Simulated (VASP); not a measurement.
# RbCdCO3F (P-6m2) in VASP: a series of runs

RbCdCO3F is run at these levels: PBE+D3(BJ); tasks: single point, relaxation of cell and atoms.

Everything below comes from runs of VASP 6.6.1. Logs are shortened: lines on timing, memory, paths and dates and some standing lists are left out, and cuts for length are marked.

## Step 1: The cell of the first run

The structure is hexagonal, space group P-6m2 (No. 187). The conventional cell has a = 5.130 Å, b = 5.130 Å, c = 4.589 Å, α = 90.00°, β = 90.00°, γ = 120.00°. Within 3.8 Å of Rb (site symmetry -6m2) lie 6 O at 2.84 Å and 3 F at 2.96 Å and 6 C at 3.75 Å and 6 Cd at 3.75 Å. Cd (site symmetry -6m2) has 2 F at 2.29 Å and 6 O at 2.57 Å and 3 C at 2.96 Å within 3.0 Å. C (site symmetry -6m2) has 3 O at 1.29 Å within 1.7 Å. O (site symmetry mm2) has 1 C at 1.29 Å within 1.7 Å. F (site symmetry -6m2) has 2 Cd at 2.29 Å and 3 Rb at 2.96 Å within 3.0 Å.

## Step 2: Single point, PBE+D3(BJ)

Contents of INCAR:

```
ALGO = Normal
EDIFF = 1E-6
ENCUT = 520
GGA = PE
ISIF = 2
ISMEAR = 0
IVDW = 12
LASPH = True
LCHARG = True
LELF = True
LREAL = False
LVHAR = True
LWAVE = False
NBANDS = 34
NELM = 80
PREC = Accurate
SIGMA = 0.02
```

Contents of KPOINTS:

```
k-points
0
Gamma
  6 6 6
```

Contents of POSCAR:

```
RbCdCO3F
1.0
    5.1302167700      0.0000000000      0.0000000000
   -2.5651083850      4.4428980498      0.0000000000
    0.0000000000      0.0000000000      4.5894716408
Rb Cd C O F
1 1 1 3 1
Direct
    0.0000000000      0.0000000000      0.0000000000
    0.6666666667      0.3333333333      0.5000000000
    0.3333333333      0.6666666667      0.5000000000
    0.1880818960      0.3761637919      0.5000000000
    0.1880818960      0.8119181040      0.5000000000
    0.6238362081      0.8119181040      0.5000000000
    0.6666666667      0.3333333333      0.0000000000
```

Potentials or basis: VASP PAW PBE potentials, release 64 (Rb_sv, Cd, C, O, F).

Launch:

```sh
cat potpaw_PBE.64/Rb_sv/POTCAR potpaw_PBE.64/Cd/POTCAR potpaw_PBE.64/C/POTCAR potpaw_PBE.64/O/POTCAR potpaw_PBE.64/F/POTCAR > POTCAR
mpirun -np 1 vasp_std > vasp.out
```

OUTCAR:

```text
EDIFF = 1E-6
   ENCUT = 520
   GGA = PE
   ISIF = 2
   ISMEAR = 0
   IVDW = 12
   LASPH = True
   LREAL = False
   NELM = 80
   PREC = Accurate
 IVDW          = 12

 ion  position               nearest neighbor table
   1  0.000  0.000  0.000-   6 2.84   6 2.84   4 2.84   4 2.84   5 2.84   5 2.84   7 2.96   7 2.96
                             7 2.96   2 3.75   3 3.75   2 3.75   3 3.75   2 3.75   2 3.75   3 3.75
   2  0.667  0.333  0.500-   7 2.29   7 2.29   4 2.57   4 2.57   5 2.57   6 2.57   6 2.57   5 2.57
                             1 3.75   1 3.75   1 3.75   1 3.75   1 3.75   1 3.75
   3  0.333  0.667  0.500-   5 1.29   6 1.29   4 1.29   1 3.75   1 3.75   1 3.75   1 3.75   1 3.75
                             1 3.75
   4  0.188  0.376  0.500-   3 1.29   2 2.57   2 2.57   1 2.84   1 2.84
   5  0.188  0.812  0.500-   3 1.29   2 2.57   2 2.57   1 2.84   1 2.84
   6  0.624  0.812  0.500-   3 1.29   2 2.57   2 2.57   1 2.84   1 2.84
   7  0.667  0.333  0.000-   2 2.29   2 2.29   1 2.96   1 2.96   1 2.96

  LATTYP: Found a hexagonal cell.
 ALAT       =     5.1302167700
 C/A-ratio  =     0.8945960466

  Lattice vectors:

 A1 = (   5.1302167700,   0.0000000000,   0.0000000000)
 A2 = (  -2.5651083850,   4.4428980498,   0.0000000000)
 A3 = (   0.0000000000,   0.0000000000,   4.5894716408)

Analysis of symmetry for initial positions (statically):
=====================================================================
 Subroutine PRICEL returns:
 Original cell was already a primitive cell.

 Routine SETGRP: Setting up the symmetry group for a
 hexagonal supercell.

 Subroutine GETGRP returns: Found 12 space group operations
 (whereof 12 operations were pure point group operations)
 out of a pool of 24 trial point group operations.

The static configuration has the point symmetry D_3h.

Analysis of symmetry for dynamics (positions and initial velocities):
=====================================================================
 Subroutine PRICEL returns:
 Original cell was already a primitive cell.

 Routine SETGRP: Setting up the symmetry group for a
 hexagonal supercell.

 Subroutine GETGRP returns: Found 12 space group operations
 (whereof 12 operations were pure point group operations)
 out of a pool of 24 trial point group operations.

The dynamic configuration has the point symmetry D_3h.

 Subroutine INISYM returns: Found 12 space group operations
 (whereof 12 operations are pure point group operations),
 and found     1 'primitive' translations

----------------------------------------------------------------------------------------

                                     Primitive cell

  volume of cell :     104.6080

  direct lattice vectors                    reciprocal lattice vectors
     5.130216770  0.000000000  0.000000000     0.194923537  0.112539157  0.000000000
    -2.565108385  4.442898050  0.000000000     0.000000000  0.225078313  0.000000000
     0.000000000  0.000000000  4.589471641     0.000000000  0.000000000  0.217890005

  length of vectors
     5.130216770  5.130216770  4.589471641     0.225078313  0.225078313  0.217890005

  position of ions in fractional coordinates (direct lattice)
     0.000000000  0.000000000  0.000000000
     0.666666667  0.333333333  0.500000000
     0.333333333  0.666666667  0.500000000
     0.188081896  0.376163792  0.500000000
     0.188081896  0.811918104  0.500000000
     0.623836208  0.811918104  0.500000000
     0.666666667  0.333333333  0.000000000

  ion indices of the primitive-cell ions
   primitive index   ion index
                 1           1
                 2           2
                 3           3
                 4           4
                 5           5
                 6           6
                 7           7

----------------------------------------------------------------------------------------

 KPOINTS: k-points

Automatic generation of k-mesh.
 Grid dimensions read from file:
 generate k-points for:    6    6    6

 Generating k-lattice:

  Cartesian coordinates                     Fractional coordinates (reciprocal lattice)
     0.032487256  0.018756526  0.000000000     0.166666667  0.000000000  0.000000000
     0.000000000  0.037513052  0.000000000     0.000000000  0.166666667  0.000000000
     0.000000000  0.000000000  0.036315001     0.000000000  0.000000000  0.166666667

  Length of vectors
     0.037513052  0.037513052  0.036315001

  Shift w.r.t. Gamma in fractional coordinates (k-lattice)
     0.000000000  0.000000000  0.000000000

 Subroutine IBZKPT returns following result:
 ===========================================

 Found     28 irreducible k-points:

 Following reciprocal coordinates:
            Coordinates               Weight
  0.000000  0.000000  0.000000      1.000000
  0.166667  0.000000  0.000000      6.000000
  0.333333  0.000000  0.000000      6.000000
  0.500000  0.000000  0.000000      3.000000
  0.166667  0.166667  0.000000      6.000000
  0.333333  0.166667  0.000000     12.000000
[... 16 lines left out ...]
  0.166667  0.000000  0.500000      6.000000
  0.333333  0.000000  0.500000      6.000000
 [... further k-points ...]
   k-points           NKPTS =     28   k-points in BZ     NKDIM =     28   number of bands    NBANDS=     34
   number of dos      NEDOS =    301   number of ions     NIONS =      7
   total plane-waves  NPLWV =  57600
   dimension x,y,z NGX =    40 NGY =   40 NGZ =   36
   dimension x,y,z NGXF=    80 NGYF=   80 NGZF=   72
   ions per type =               1   1   1   3   1
   NGX,Y,Z   is equivalent  to a cutoff of  12.96, 12.96, 13.04 a.u.
   NGXF,Y,Z  is equivalent  to a cutoff of  25.92, 25.92, 26.08 a.u.
 SYSTEM =  unknown system
   PREC   = accura    normal or accurate (medium, high low for compatibility)
   ISTART =      0    job   : 0-new  1-cont  2-samecut
   ICHARG =      2    charge: 1-file 2-atom 10-const
   ISPIN  =      1    spin polarized calculation?
   LNONCOLLINEAR =      F non collinear calculations
   LSORBIT =      F    spin-orbit coupling
   LASPH  =      T    aspherical Exc in radial PAW
   ENCUT  =  520.0 eV  38.22 Ry    6.18 a.u.   9.54  9.54  8.53*2*pi/ulx,y,z
   NELM   =     80;   NELMIN=  2; NELMDL= -5     # of ELM steps
   EDIFF  = 0.1E-05   stopping-criterion for ELM
   LREAL  =      F    real-space projection
   EDIFFG = 0.1E-04   stopping-criterion for IOM
   NSW    =      0    number of steps for IOM
   IBRION =     -1    ionic relax: 0-MD 1-quasi-New 2-CG
   NFREE  =      0    steps in history (QN), initial steepest desc. (CG)
   ISIF   =      2    stress and relaxation
   ISYM   =      2    0-nonsym 1-usesym 2-fastsym
   POTIM  = 0.5000    time-step for ionic-motion
   TEBEG  =    0.0;   TEEND  =   0.0 temperature during run
   PSTRESS=    0.0 pullay stress
   NELECT =      50.0000    total number of electrons
   NUPDOWN=      -1.0000    fix difference up-down
   EMIN   =  10.00;   EMAX   =-10.00  energy-range for DOS
   EFERMI =   0.00;   METHOD = LEGACY
   ISMEAR =     0;   SIGMA  =   0.02  broadening in eV -4-tet -1-fermi 0-gaus
   EFERMI_NEDOS =   21; number of points for ismear=-14 and -15
   IALGO  =     38    algorithm
   IMIX   =      4    mixing-type and parameters
     AMIX     =   0.40;   BMIX     =  1.00
     AMIX_MAG =   1.60;   BMIX_MAG =  1.00
  volume/ion in A,a.u.               =      14.94       100.85
  Fermi-wavevector in a.u.,A,eV,Ry     =   1.280000  2.418849 22.291780  1.638400
  Thomas-Fermi vector in A             =   2.412453
   LORBIT       =      0    0 simple, 1 ext, 2 COOP (PROOUT), +10 PAW based schemes
   GGA     = PE    functional components
   LHFCALC =     F    Hartree Fock is set to
   AEXX    =    0.0000 exact exchange contribution
   IVDW    =    12    specifies the selected vdW correction
   LEPSILON=     F    determine dielectric tensor
   LRPA    =     F    only Hartree local field effects (RPA)
 non-spin polarized calculation
 Gauss-broadening in eV      SIGMA  =   0.02
  energy-cutoff  :      520.00
  volume of cell :      104.61
 maximum number of plane-waves:      2861
 NGX is ok and might be reduce to    40
   NGX = 19   NGY = 19   NGZ = 17

 number of electron      50.0000016 magnetization

 Free energy of the ion-electron system (eV)
  ---------------------------------------------------
  ext. energy  EPLUGINS =         0.00000000
  ---------------------------------------------------
  free energy    TOTEN  =       -39.52336198 eV

  energy without entropy =      -39.52336198  energy(sigma->0) =      -39.52336198

 E-fermi :   0.2264     XC(G=0):  -9.3284

 val. band max:        0.0462985760   @ k =   0.0000   0.0000   0.5000
 cond. band min:       1.7024803694   @ k =   0.0000   0.0000   0.0000
 fundamental gap:      1.6561817934
 Fermi energy:         0.2263759492

 k-point     1 :       0.0000    0.0000    0.0000
  band No.  band energies     occupation
      1     -24.0614      2.00000
      2     -21.7686      2.00000
      3     -21.3865      2.00000
      4     -18.5174      2.00000
      5     -18.5174      2.00000
      6      -8.3448      2.00000
[... 26 lines left out ...]
     33      10.5660      0.00000
     34      10.7150      0.00000

 k-point     2 :       0.1667    0.0000    0.0000
  band No.  band energies     occupation
      1     -24.0556      2.00000
      2     -21.7613      2.00000
      3     -21.3921      2.00000
      4     -18.5383      2.00000
      5     -18.5165      2.00000
      6      -8.3843      2.00000
[... 26 lines left out ...]
     33      10.5933      0.00000
     34      10.5933      0.00000
[... 775 lines left out ...]
     33      10.1867      0.00000
     34      11.4579      0.00000

 k-point    24 :       0.3333    0.0000    0.5000
  band No.  band energies     occupation
      1     -24.0232      2.00000
      2     -21.7486      2.00000
      3     -21.3551      2.00000
      4     -18.6057      2.00000
      5     -18.5085      2.00000
      6      -8.8231      2.00000
[... 26 lines left out ...]
     33      10.3736      0.00000
     34      11.1805      0.00000

 [... further k-points ...]

------------------------ aborting loop because EDIFF is reached ----------------------------------------

 Edisp (eV)   -0.99875

 E8    (eV) :    -0.4074

  FORCE on cell =-STRESS in cart. coord.  units (eV):
  Direction    XX          YY          ZZ          XY          YZ          ZX
  --------------------------------------------------------------------------------------
  -------------------------------------------------------------------------------------
  Total       0.59126     0.59126     0.13813    -0.00000    -0.00000     0.00000
  in kB       9.05570     9.05570     2.11561    -0.00000    -0.00000     0.00000
  external pressure =        6.74 kB  Pullay stress =        0.00 kB

 VOLUME and BASIS-vectors are now :
 -----------------------------------------------------------------------------
  energy-cutoff  :      520.00
  volume of cell :      104.61
      direct lattice vectors                 reciprocal lattice vectors
     5.130216770  0.000000000  0.000000000     0.194923537  0.112539157  0.000000000
    -2.565108385  4.442898050  0.000000000     0.000000000  0.225078313  0.000000000
     0.000000000  0.000000000  4.589471641     0.000000000  0.000000000  0.217890005

 POSITION                                       TOTAL-FORCE (eV/Angst)
 -----------------------------------------------------------------------------------
      0.00000      0.00000      0.00000         0.000000     -0.000000      0.000000
      2.56511      1.48097      2.29474         0.000000     -0.000000      0.000000
     -0.00000      2.96193      2.29474         0.000000     -0.000000      0.000000
      0.00000      1.67126      2.29474         0.000000     -0.263002      0.000000
     -1.11776      3.60727      2.29474        -0.227766      0.131501     -0.000000
      1.11776      3.60727      2.29474         0.227766      0.131501     -0.000000
      2.56511      1.48097      0.00000         0.000000     -0.000000      0.000000
 -----------------------------------------------------------------------------------
    total drift:                               -0.000003      0.000002      0.000000

  FREE ENERGIE OF THE ION-ELECTRON SYSTEM (eV)
  ---------------------------------------------------
  free  energy   TOTEN  =       -40.5221136312 eV

  energy  without entropy=      -40.5221136312  energy(sigma->0) =      -40.52211363
```

Run time: 74 s. Hardware: 1 thread of AMD EPYC 9R45 (Zen 5), shared host; peak memory 0.27 GiB.

What came out:

```yaml
Free_energy: -40.5221 eV
Pressure: 0.7 GPa
Largest_force: 0.263 eV/Å
Band_gap_on_the_k_mesh: 1.66 eV
Dispersion_energy_per_atom: -0.143 eV
```

Forces in eV/Å, atoms in the order of the input:
```
Rb   0.000  0.000  0.000
Cd   0.000  0.000  0.000
C    0.000  0.000  0.000
O    0.000 -0.263  0.000
O   -0.228  0.132  0.000
O    0.228  0.132  0.000
F    0.000  0.000  0.000
```

A k mesh can miss the band edges.

## Step 3: Relaxation of cell and atoms, PBE+D3(BJ)

This run uses another cell than the first one, of 15.33 Å³/atom.

Contents of INCAR:

```
PREC     = Accurate       # precision mode
ENCUT    = 600            # plane-wave cutoff, eV
EDIFF    = 1E-7           # SCF threshold, eV
ISMEAR   = 0              # smearing method
SIGMA    = 0.02           # smearing width, eV
LREAL    = F              # projectors in reciprocal space
LASPH    = T              # aspherical terms in the spheres
NELM     = 60             # most SCF steps
ALGO     = Normal         # electronic algorithm
ISIF     = 3              # what is computed and relaxed
LWAVE    = F              # write WAVECAR
LCHARG   = F              # write CHGCAR
GGA      = PE             # functional
IVDW     = 12             # dispersion correction
IBRION   = 2              # ionic algorithm
NSW      = 70             # ionic steps
EDIFFG   = -0.005         # ionic threshold
```

Contents of KPOINTS:

```
regular mesh
0
Gamma
  6 6 6
```

Contents of POSCAR:

```
RbCdCO3F
1.0
    5.1754480542      0.0000000000      0.0000000000
   -2.5877240271      4.4820694909      0.0000000000
    0.0000000000      0.0000000000      4.6255369127
Rb Cd C O F
1 1 1 3 1
Direct
    0.0000000000      0.0000000000      0.0000000000
    0.6666666667      0.3333333333      0.5000000000
    0.3333333333      0.6666666667      0.5000000000
    0.1891507587      0.3783015173      0.5000000000
    0.1891507587      0.8108492413      0.5000000000
    0.6216984827      0.8108492413      0.5000000000
    0.6666666667      0.3333333333      0.0000000000
```

Potentials or basis: VASP PAW PBE potentials, release 64 (Rb_sv, Cd, C, O, F).

Launch:

```sh
cat potpaw_PBE.64/Rb_sv/POTCAR potpaw_PBE.64/Cd/POTCAR potpaw_PBE.64/C/POTCAR potpaw_PBE.64/O/POTCAR potpaw_PBE.64/F/POTCAR > POTCAR
mpirun -np 1 vasp_std > vasp.out
```

It took 8.9 min on 1 thread of AMD EPYC 9R45 (Zen 5), shared host; peak memory 0.33 GiB.

The run converged. Its results:

| Quantity | Value |
| --- | --- |
| Free energy | -40.5429 eV |
| Relaxed volume | 14.96 Å³/atom |
| Relaxed cell | a = 5.130 Å, b = 5.130 Å, c = 4.596 Å, α = 90.00°, β = 90.00°, γ = 120.00° |
| Space group after relaxing (to 0.1 Å) | P-6m2 (No. 187) |
| Energy gained by relaxing | 1.8 meV/atom |
| Ionic steps | 13 |
| Pressure after relaxing | 0.0 GPa |
| Band gap on the k mesh | 1.66 eV |
| Dispersion energy per atom | -0.143 eV |

Step by step:
```
step  energy change (eV)  largest force (eV/Å)  pressure (GPa)  volume (Å³)
   1              0.0000                0.2558           -0.94       107.30
   2             -0.0077                0.3217           -1.18       105.90
   3             -0.0079                0.2406           -1.15       106.10
   4             -0.0125                0.0336           -0.16       104.88
   5             -0.0126                0.0008            0.00       104.70
   6             -0.0126                0.0040            0.03       104.67
   7             -0.0127                0.0072            0.03       104.68
   8             -0.0127                0.0178            0.03       104.70
   9             -0.0128                0.0380            0.03       104.75
  10             -0.0128                0.0187            0.00       104.77
  11             -0.0128                0.0072           -0.03       104.77
  12             -0.0128                0.0059           -0.02       104.77
  13             -0.0128                0.0019           -0.02       104.74
```

Final structure:
```cif
data_structure
_symmetry_space_group_name_H-M 'P 1'
_symmetry_Int_Tables_number 1
_cell_length_a 5.1300
_cell_length_b 5.1300
_cell_length_c 4.5957
_cell_angle_alpha 90.000
_cell_angle_beta 90.000
_cell_angle_gamma 120.000
_cell_volume 104.74
loop_
_atom_site_label
_atom_site_type_symbol
_atom_site_fract_x
_atom_site_fract_y
_atom_site_fract_z
_atom_site_occupancy
Rb1 Rb 0.00000 0.00000 0.00000 1
Cd1 Cd 0.66667 0.33333 0.50000 1
C1 C 0.33333 0.66667 0.50000 1
O1 O 0.18765 0.37530 0.50000 1
O2 O 0.18765 0.81235 0.50000 1
O3 O 0.62470 0.81235 0.50000 1
F1 F 0.66667 0.33333 0.00000 1
```

Levels at points of the mesh, in eV from the valence-band top:
| k point | band 23 | band 24 | band 25 | band 26 | band 27 | band 28 |
| --- | --- | --- | --- | --- | --- | --- |
| (0.00, 0.00, 0.00) | -1.46 | -1.46 | 0.00 | 1.66 | 5.97 | 6.31 |
| (0.50, 0.00, 0.00) | -1.45 | -1.21 | -0.15 | 3.86 | 5.85 | 6.14 |
| (0.00, 0.00, 0.50) | -1.24 | -1.24 | 0.00 | 3.68 | 5.23 | 6.19 |
| (0.50, 0.00, 0.50) | -1.45 | -1.24 | -0.15 | 5.12 | 5.99 | 6.85 |
